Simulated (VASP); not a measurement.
A run of VASP 6.6.1 is set up as follows.

Contents of INCAR:

```
SYSTEM = CsSnBr3
ALGO = Normal ; EDIFF = 1E-6
ENCUT = 500 ; GGA = PE
GGA_COMPAT = .FALSE. ; ISIF = 2
ISMEAR = 0 ; LASPH = .TRUE.
LCHARG = .FALSE. ; LREAL = .FALSE.
LWAVE = .FALSE. ; NBANDS = 30
NELM = 120 ; PREC = Accurate
SIGMA = 0.1
```

KPOINTS

```
k-points
0
G
  4 4 4
  0 0 0
```

The input POSCAR:

```
CsSnBr3
1.0
    5.8952862713      0.0000000000      0.0000000000
    0.0000000000      5.8952862713      0.0000000000
    0.0000000000      0.0000000000      5.8952862713
Cs Sn Br
1 1 3
Direct
    0.0000000000      0.0000000000      0.0000000000
    0.5000000000      0.5000000000      0.5000000000
    0.5000000000      0.5000000000      0.0000000000
    0.5000000000      0.0000000000      0.5000000000
    0.0000000000      0.5000000000      0.5000000000
```

Potentials or basis: VASP PAW PBE potentials, release 64 (Cs_sv, Sn_d, Br).

Launch:

```bash
$ cat potpaw_PBE.64/Cs_sv/POTCAR potpaw_PBE.64/Sn_d/POTCAR potpaw_PBE.64/Br/POTCAR > POTCAR
$ mpirun -np 1 vasp_std > vasp.out
```

Task: Predict the pressure.

Result: 0.1 GPa.

Task: Predict the band gap on the k mesh.

Result: 0.64 eV.

Caveat: semilocal functionals underestimate gaps, and a narrow one can read as zero; spin-orbit coupling is left out, which moves the levels of the heavy elements. A k mesh can miss the band edges.

Timing: the PBE single point behind this (5 atoms in its input) needed 50 s of wall time on one MPI rank of AMD EPYC 7R13 (Zen 3). The host was shared with other jobs, which can slow a run.
